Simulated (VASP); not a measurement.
# Pt3S in VASP: notebook

The runs below take Pt3S through single point, with PBE.

All numbers are computed with VASP 6.6.1; they aren't measurements. Logs are shortened: lines on timing, memory, paths and dates and some standing lists are left out, and cuts for length are marked.

### 1 The cell of the first run

The cell holds a slab with vacuum, 4 atoms: a = 2.807 Å, b = 2.807 Å, c = 20.119 Å, α = 90.00°, β = 90.00°, γ = 120.00°.

### 2 Single point, PBE

The input, INCAR:

```
SYSTEM = Pt3S
PREC     = Accurate       ! precision mode
ENCUT    = 400            ! plane-wave cutoff, eV
EDIFF    = 1E-6           ! SCF threshold, eV
ISMEAR   = 0              ! smearing method
SIGMA    = 0.1            ! smearing width, eV
LREAL    = .FALSE.        ! projectors in reciprocal space
LASPH    = .TRUE.         ! aspherical terms in the spheres
NELM     = 120            ! most SCF steps
ALGO     = Normal         ! electronic algorithm
ISIF     = 2              ! what is computed and relaxed
LWAVE    = .FALSE.        ! write WAVECAR
LCHARG   = .FALSE.        ! write CHGCAR
LDIPOL   = .TRUE.       
IDIPOL   = 3            
DIPOL    = 0.5 0.5 0.369
GGA      = PE             ! functional
NBANDS   = 26             ! bands
GGA_COMPAT= .FALSE.      
NELMDL   = -8
```

The input, KPOINTS:

```
regular mesh
0
G
  12 12 1
  0 0 0
```

The input, POSCAR:

```
Pt3S
1.0
    2.8071640675      0.0000000000      0.0000000000
   -1.4035820338      2.4310753951      0.0000000000
    0.0000000000      0.0000000000     20.1192652917
Pt S
3 1
Direct
    0.6666666667      0.3333333334      0.1988144170
    0.3333333333      0.6666666666      0.3136149989
    0.0000000000      0.0000000000      0.4284085510
    0.3333333333      0.1666666667      0.5366974114
```

Potentials or basis: VASP PAW PBE potentials, release 64 (Pt, S).

On the command line:

```bash
$ cat potpaw_PBE.64/Pt/POTCAR potpaw_PBE.64/S/POTCAR > POTCAR
$ mpirun -np 1 vasp_std > vasp.out
```

OUTCAR:

```text
SYSTEM = Pt3S
   PREC = Accurate
   ENCUT = 400
   EDIFF = 1E-6
   ISMEAR = 0
   LREAL = .FALSE.
   LASPH = .TRUE.
   NELM = 120
   ISIF = 2
   GGA = PE
   NELMDL = -8

 ion  position               nearest neighbor table
   1  0.667  0.333  0.199-   2 2.82   2 2.82   2 2.82
   2  0.333  0.667  0.314-   3 2.82   3 2.82   3 2.82   1 2.82   1 2.82   1 2.82
   3  0.000  0.000  0.428-   4 2.32   2 2.82   2 2.82   2 2.82   4 3.06   4 3.06
   4  0.333  0.167  0.537-   3 2.32   3 3.06   3 3.06

  LATTYP: Found a hexagonal cell.
 ALAT       =     2.8071640675
 C/A-ratio  =     7.1671141436

  Lattice vectors:

 A1 = (   2.8071640675,   0.0000000000,   0.0000000000)
 A2 = (  -1.4035820338,   2.4310753951,   0.0000000000)
 A3 = (   0.0000000000,   0.0000000000,  20.1192652917)

Analysis of symmetry for initial positions (statically):
=====================================================================
 Subroutine PRICEL returns:
 Original cell was already a primitive cell.

 Routine SETGRP: Setting up the symmetry group for a
 hexagonal supercell.

 Subroutine GETGRP returns: Found  2 space group operations
 (whereof  2 operations were pure point group operations)
 out of a pool of 24 trial point group operations.

The static configuration has the point symmetry C_1h.

Analysis of symmetry for dynamics (positions and initial velocities):
=====================================================================
 Subroutine PRICEL returns:
 Original cell was already a primitive cell.

 Routine SETGRP: Setting up the symmetry group for a
 hexagonal supercell.

 Subroutine GETGRP returns: Found  2 space group operations
 (whereof  2 operations were pure point group operations)
 out of a pool of 24 trial point group operations.

The dynamic configuration has the point symmetry C_1h.

 Subroutine INISYM returns: Found  2 space group operations
 (whereof  2 operations are pure point group operations),
 and found     1 'primitive' translations

----------------------------------------------------------------------------------------

                                     Primitive cell

  volume of cell :     137.3025

  direct lattice vectors                    reciprocal lattice vectors
     2.807164068  0.000000000  0.000000000     0.356231405  0.205670298  0.000000000
    -1.403582034  2.431075395  0.000000000     0.000000000  0.411340595  0.000000000
     0.000000000  0.000000000 20.119265292     0.000000000  0.000000000  0.049703604

  length of vectors
     2.807164068  2.807164068 20.119265292     0.411340595  0.411340595  0.049703604

  position of ions in fractional coordinates (direct lattice)
     0.666666667  0.333333333  0.198814417
     0.333333333  0.666666667  0.313614999
     0.000000000  0.000000000  0.428408551
     0.333333333  0.166666667  0.536697411

  ion indices of the primitive-cell ions
   primitive index   ion index
                 1           1
                 2           2
                 3           3
                 4           4

----------------------------------------------------------------------------------------

 KPOINTS: regular mesh

Automatic generation of k-mesh.
 Grid dimensions read from file:
 generate k-points for:   12   12    1

 Generating k-lattice:

  Cartesian coordinates                     Fractional coordinates (reciprocal lattice)
     0.029685950  0.017139191  0.000000000     0.083333333  0.000000000  0.000000000
     0.000000000  0.034278383  0.000000000     0.000000000  0.083333333  0.000000000
     0.000000000  0.000000000  0.049703604     0.000000000  0.000000000  1.000000000

  Length of vectors
     0.034278383  0.034278383  0.049703604

  Shift w.r.t. Gamma in fractional coordinates (k-lattice)
     0.000000000  0.000000000  0.000000000

 Subroutine IBZKPT returns following result:
 ===========================================

 Found     43 irreducible k-points:

 Following reciprocal coordinates:
            Coordinates               Weight
  0.000000  0.000000  0.000000      1.000000
  0.083333  0.000000  0.000000      2.000000
  0.000000  0.083333  0.000000      4.000000
  0.166667  0.000000  0.000000      2.000000
  0.000000  0.166667  0.000000      4.000000
  0.250000  0.000000  0.000000      2.000000
[... 16 lines left out ...]
 -0.083333  0.416667  0.000000      4.000000
 -0.416667  0.333333  0.000000      4.000000
 [... further k-points ...]
   k-points           NKPTS =     43   k-points in BZ     NKDIM =     43   number of bands    NBANDS=     26
   number of dos      NEDOS =    301   number of ions     NIONS =      4
   total plane-waves  NPLWV =  45360
   dimension x,y,z NGX =    18 NGY =   18 NGZ =  140
   dimension x,y,z NGXF=    36 NGYF=   36 NGZF=  280
   ions per type =               3   1
   NGX,Y,Z   is equivalent  to a cutoff of  10.66, 10.66, 11.57 a.u.
   NGXF,Y,Z  is equivalent  to a cutoff of  21.32, 21.32, 23.14 a.u.
 SYSTEM =  Pt3S
   PREC   = accura    normal or accurate (medium, high low for compatibility)
   ISTART =      0    job   : 0-new  1-cont  2-samecut
   ICHARG =      2    charge: 1-file 2-atom 10-const
   ISPIN  =      1    spin polarized calculation?
   LNONCOLLINEAR =      F non collinear calculations
   LSORBIT =      F    spin-orbit coupling
   LASPH  =      T    aspherical Exc in radial PAW
   ENCUT  =  400.0 eV  29.40 Ry    5.42 a.u.   4.58  4.58 32.81*2*pi/ulx,y,z
   NELM   =    120;   NELMIN=  2; NELMDL= -8     # of ELM steps
   EDIFF  = 0.1E-05   stopping-criterion for ELM
   LREAL  =      F    real-space projection
   EDIFFG = 0.1E-04   stopping-criterion for IOM
   NSW    =      0    number of steps for IOM
   IBRION =     -1    ionic relax: 0-MD 1-quasi-New 2-CG
   NFREE  =      0    steps in history (QN), initial steepest desc. (CG)
   ISIF   =      2    stress and relaxation
   ISYM   =      2    0-nonsym 1-usesym 2-fastsym
   POTIM  = 0.5000    time-step for ionic-motion
   TEBEG  =    0.0;   TEEND  =   0.0 temperature during run
   PSTRESS=    0.0 pullay stress
   NELECT =      36.0000    total number of electrons
   NUPDOWN=      -1.0000    fix difference up-down
   EMIN   =  10.00;   EMAX   =-10.00  energy-range for DOS
   EFERMI =   0.00;   METHOD = LEGACY
   ISMEAR =     0;   SIGMA  =   0.10  broadening in eV -4-tet -1-fermi 0-gaus
   EFERMI_NEDOS =   21; number of points for ismear=-14 and -15
   IALGO  =     38    algorithm
   IMIX   =      4    mixing-type and parameters
     AMIX     =   0.40;   BMIX     =  1.00
     AMIX_MAG =   1.60;   BMIX_MAG =  1.00
  volume/ion in A,a.u.               =      34.33       231.64
  Fermi-wavevector in a.u.,A,eV,Ry     =   1.047811  1.980075 14.937939  1.097908
  Thomas-Fermi vector in A             =   2.182706
   LORBIT       =      0    0 simple, 1 ext, 2 COOP (PROOUT), +10 PAW based schemes
   GGA     = PE    functional components
   LHFCALC =     F    Hartree Fock is set to
   AEXX    =    0.0000 exact exchange contribution
   IVDW    =     0    specifies the selected vdW correction
   LEPSILON=     F    determine dielectric tensor
   LRPA    =     F    only Hartree local field effects (RPA)
 non-spin polarized calculation
 Gauss-broadening in eV      SIGMA  =   0.10
  energy-cutoff  :      400.00
  volume of cell :      137.30
 maximum number of plane-waves:      2526
   NGX =  9   NGY =  9   NGZ = 65

 dipolmoment           0.000000      0.000000      0.015767 electrons x Angstroem

 number of electron      35.9999988 magnetization

 dipolmoment           0.000000      0.000000     -0.033334 electrons x Angstroem

 Free energy of the ion-electron system (eV)
  ---------------------------------------------------
  ext. energy  EPLUGINS =         0.00000000
  ---------------------------------------------------
  free energy    TOTEN  =       -20.98575808 eV

  energy without entropy =      -20.95892307  energy(sigma->0) =      -20.97234058

 E-fermi :   1.6568     XC(G=0):  -6.5662

 val. band max:        1.6560211094   @ k =   0.3333   0.0833   0.0000
 cond. band min:       1.6641859113   @ k =   0.4167   0.1667   0.0000
 fundamental gap:      0.0081648019
 Fermi energy:         1.6567618507

 k-point     1 :       0.0000    0.0000    0.0000
  band No.  band energies     occupation
      1     -13.9301      2.00000
      2      -7.3825      2.00000
      3      -5.9711      2.00000
      4      -5.0781      2.00000
      5      -3.8925      2.00000
      6      -1.9664      2.00000
[... 18 lines left out ...]
     25       7.5728      0.00000
     26       8.2133      0.00000

 k-point     2 :       0.0833    0.0000    0.0000
  band No.  band energies     occupation
      1     -13.7928      2.00000
      2      -7.1504      2.00000
      3      -5.7426      2.00000
      4      -4.8548      2.00000
      5      -3.8363      2.00000
      6      -2.1159      2.00000
[... 18 lines left out ...]
     25       7.7570      0.00000
     26       8.3400      0.00000

 k-point     3 :       0.0000    0.0833    0.0000
  band No.  band energies     occupation
      1     -13.7932      2.00000
      2      -7.1528      2.00000
      3      -5.7441      2.00000
      4      -4.8554      2.00000
      5      -3.8127      2.00000
      6      -2.1001      2.00000
[... 18 lines left out ...]
     25       7.7695      0.00000
     26       8.3447      0.00000

 k-point     4 :       0.1667    0.0000    0.0000
  band No.  band energies     occupation
      1     -13.3893      2.00000
      2      -6.5023      2.00000
      3      -5.1347      2.00000
      4      -4.2875      2.00000
      5      -3.7349      2.00000
      6      -2.4232      2.00000
[... 18 lines left out ...]
     25       8.2772      0.00000
     26       8.7552      0.00000

 k-point     5 :       0.0000    0.1667    0.0000
  band No.  band energies     occupation
      1     -13.3910      2.00000
      2      -6.5145      2.00000
      3      -5.1432      2.00000
      4      -4.2937      2.00000
      5      -3.5940      2.00000
      6      -2.5067      2.00000
[... 18 lines left out ...]
     25       8.3393      0.00000
     26       8.7613      0.00000

 k-point     6 :       0.2500    0.0000    0.0000
  band No.  band energies     occupation
      1     -12.7492      2.00000
      2      -5.6311      2.00000
      3      -4.4945      2.00000
      4      -3.9229      2.00000
      5      -3.6886      2.00000
      6      -2.7814      2.00000
[... 427 lines left out ...]
 k-point    21 :      -0.3333    0.2500    0.0000
  band No.  band energies     occupation
      1     -12.2751      2.00000
      2      -5.1412      2.00000
      3      -4.2190      2.00000
      4      -3.7428      2.00000
      5      -3.5045      2.00000
      6      -3.0466      2.00000
[... 18 lines left out ...]
     25       9.6009      0.00000
     26      10.2772      0.00000

 k-point    22 :       0.3333    0.0833    0.0000
  band No.  band energies     occupation
      1     -11.4489      2.00000
      2      -4.9230      2.00000
      3      -4.2644      2.00000
      4      -4.1885      2.00000
      5      -3.7022      2.00000
      6      -3.4751      2.00000
[... 18 lines left out ...]
     25       9.7192      0.00000
     26      10.1441      0.00000

 k-point    23 :      -0.0833    0.4167    0.0000
  band No.  band energies     occupation
      1     -11.4579      2.00000
      2      -4.8414      2.00000
      3      -4.3952      2.00000
      4      -4.0608      2.00000
      5      -3.6907      2.00000
      6      -3.4469      2.00000
[... 18 lines left out ...]
     25       9.7044      0.00000
     26      10.1724      0.00000

 k-point    24 :      -0.4167    0.3333    0.0000
  band No.  band energies     occupation
      1     -11.4570      2.00000
      2      -4.8500      2.00000
      3      -4.3816      2.00000
      4      -4.1446      2.00000
      5      -3.6791      2.00000
      6      -3.4019      2.00000
[... 18 lines left out ...]
     25       9.6980      0.00000
     26      10.2530      0.00000

 [... further k-points ...]

------------------------ aborting loop because EDIFF is reached ----------------------------------------

 vacuum level on the upper side and lower side of the slab       (xc-potential included)        -0.457         0.263

  FORCE on cell =-STRESS in cart. coord.  units (eV):
  Direction    XX          YY          ZZ          XY          YZ          ZX
  --------------------------------------------------------------------------------------
  -------------------------------------------------------------------------------------
  Total       -2.2347257     -2.1312668     -0.0316618     -0.0895981     -0.8664233     -1.5006899
  in kB      -26.0769304    -24.8696717     -0.3694602     -1.0455167    -10.1102614    -17.5114940
  external PRESSURE =     -17.1053541 kB  Pullay stress =       0.0000000 kB

 VOLUME and BASIS-vectors are now :
 -----------------------------------------------------------------------------
  energy-cutoff  :      400.00
  volume of cell :      137.30
      direct lattice vectors                 reciprocal lattice vectors
     2.807164068  0.000000000  0.000000000     0.356231405  0.205670298  0.000000000
    -1.403582034  2.431075395  0.000000000     0.000000000  0.411340595  0.000000000
     0.000000000  0.000000000 20.119265292     0.000000000  0.000000000  0.049703604

 POSITION                                       TOTAL-FORCE (eV/Angst)
 -----------------------------------------------------------------------------------
      1.40358      0.81036      4.00000         0.014999      0.008660     -0.010588
     -0.00000      1.62072      6.30970         0.073133      0.042223     -0.006985
      0.00000      0.00000      8.61927         0.490729      0.283323      0.041899
      0.70179      0.40518     10.79796        -0.578861     -0.334206     -0.024325
 -----------------------------------------------------------------------------------
    total drift:                                0.000004      0.000003     -0.000445

  FREE ENERGIE OF THE ION-ELECTRON SYSTEM (eV)
  ---------------------------------------------------
  free  energy   TOTEN  =       -20.9857580830 eV

  energy  without entropy=      -20.9589230748  energy(sigma->0) =      -20.97234058

 vacuum level on the upper side and lower side of the slab         6.431         7.227
```

It took 7.3 min on 1 thread of Intel Xeon 8481C, shared host; peak memory 0.24 GiB.

What came out:

```yaml
Free_energy: -20.9858 eV
Largest_force: 0.669 eV/Å
Band_gap_on_the_k_mesh: zero (bands 18 and 19 overlap by 0.97 eV)
```

Forces in eV/Å, atoms in the order of the input:
```
Pt   0.015  0.009 -0.011
Pt   0.073  0.042 -0.007
Pt   0.491  0.283  0.042
S   -0.579 -0.334 -0.024
```

Levels at points of the mesh, in eV from the Fermi level:
| k point | band 15 | band 16 | band 17 | band 18 | band 19 | band 20 | band 21 | band 22 |
| --- | --- | --- | --- | --- | --- | --- | --- | --- |
| (0.00, 0.00, 0.00) | -1.70 | -1.10 | -1.06 | -0.18 | -0.15 | 0.06 | 2.31 | 2.48 |
| (0.50, 0.00, 0.00) | -0.04 | -0.02 | 0.24 | 0.57 | 0.72 | 1.97 | 2.64 | 3.06 |
| (0.00, 0.50, 0.00) | -0.03 | 0.10 | 0.25 | 0.58 | 0.74 | 1.10 | 2.77 | 2.85 |

Caveat: spin-orbit coupling is left out, which moves the levels of the heavy elements.

### 3 Single point, PBE

The input, INCAR:

```
SYSTEM = Pt3S
PREC = Accurate
ENCUT = 400
EDIFF = 1E-6
ISMEAR = 0
SIGMA = 0.1
LREAL = .FALSE.
LASPH = .TRUE.
NELM = 120
ALGO = Normal
ISIF = 2
LWAVE = .FALSE.
LCHARG = .FALSE.
LDIPOL = .TRUE.
IDIPOL = 3
DIPOL = 0.5 0.5 0.369
GGA = PE
NBANDS = 26
GGA_COMPAT = .FALSE.
NELMDL = -8
```

KPOINTS is that of step 2.

The input, POSCAR:

```
Pt3S
1.0
    2.8071640675      0.0000000000      0.0000000000
   -1.4035820338      2.4310753951      0.0000000000
    0.0000000000      0.0000000000     20.1192652917
Pt S
3 1
Direct
    0.6666666667      0.3333333333      0.1988144170
    0.3333333334      0.6666666667      0.3136149989
    0.0000000000      0.0000000000      0.4284085510
    0.1666666667      0.3333333333      0.5366974114
```

Potentials or basis: VASP PAW PBE potentials, release 64 (Pt, S).

On the command line:

```bash
$ cat potpaw_PBE.64/Pt/POTCAR potpaw_PBE.64/S/POTCAR > POTCAR
$ mpirun -np 1 vasp_std > vasp.out
```

Run time: 4 min. Hardware: 1 thread of Intel Xeon 8481C, shared host; peak memory 0.25 GiB.

Results (log left out):

| Property | Result |
| --- | --- |
| Free energy | -20.9829 eV |
| Largest force | 0.731 eV/Å |
| Band gap on the k mesh | zero (bands 18 and 19 overlap by 0.95 eV) |

Forces in eV/Å, atoms in the order of the input:
```
Pt   0.000  0.023 -0.022
Pt   0.000 -0.065 -0.009
Pt   0.000  0.730  0.038
S    0.000 -0.688 -0.007
```

Levels at points of the mesh, in eV from the Fermi level:
```
           k point  band 15  band 16  band 17  band 18  band 19  band 20  band 21  band 22
(0.00, 0.00, 0.00)    -1.70    -1.11    -1.06    -0.18    -0.15     0.06     2.34     2.53
(0.50, 0.00, 0.00)    -0.02     0.02     0.25     0.57     0.58     1.64     2.51     2.87
(0.00, 0.50, 0.00)    -0.02     0.17     0.23     0.57     0.77     1.51     2.80     3.22
```

Caveat: spin-orbit coupling is left out, which moves the levels of the heavy elements.
